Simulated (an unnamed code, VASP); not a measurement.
One calculation of BaNaMg6, two programs

```
CELL_PARAMETERS angstrom
5.42182 0.00000 0.00000
0.00000 3.36268 6.47758
0.00000 -3.36268 6.47758
ATOMIC_POSITIONS crystal
Ba 0.50000 0.67770 0.67770
Mg 0.00000 0.84918 0.84918
Mg 0.00000 0.33245 0.33245
Mg 0.00000 0.30332 0.81974
Mg 0.00000 0.81974 0.30332
Mg 0.50000 0.17106 0.67783
Mg 0.50000 0.67783 0.17106
Na 0.50000 0.16872 0.16872
```

Alike in both runs: task single point; functional PBE; k mesh 5 × 5 × 5; occupations fermi-dirac, width 0.05 eV; no spin polarisation.

|  | VASP | unnamed code |
| --- | --- | --- |
| version | VASP 6.6.1 | unnamed code |
| potentials or method | VASP PAW PBE potentials, release 64 (Ba_sv, Mg, Na_pv) | unnamed-code PAW |
| plane-wave cutoff (eV) | 520 | 420 |
| valence electrons in the cell | 29 | 79 |

VASP gave:

* gap on the k mesh at the Fermi level (eV): none
* pressure (GPa): -0.4
* traceless stress, the component that is largest in VASP (GPa): 0.14
* rms of the force components (eV/Å): 0.039

Estimate the unnamed code's values.

gap on the k mesh at the Fermi level (eV): none; pressure (GPa): -0.4; traceless stress, the component that is largest in VASP (GPa): 0.14; rms of the force components (eV/Å): 0.037.

Atom by atom the forces differ by 0.004 eV/Å (rms over components). A gap of «none» marks a metal or a gap that the smearing closes. VASP's potentials hold 29 valence electrons a cell and the unnamed code's 79, so a difference there can come from the potentials and not from the codes.

Spin-orbit coupling is off throughout.

Cost of the runs:

- unnamed code: 6.7 s of wall time on 4 threads of an Arm Neoverse V1, started by `dft run input.yaml --threads 4 --pin off --max-ram 10240MiB --backend cpu --events-out ev --progress --plain --runs-dir out`.

Each time is that of a single run on a host shared with other jobs, which can slow it. A run may also have computed things that aren't shown. The unnamed code was a development build.
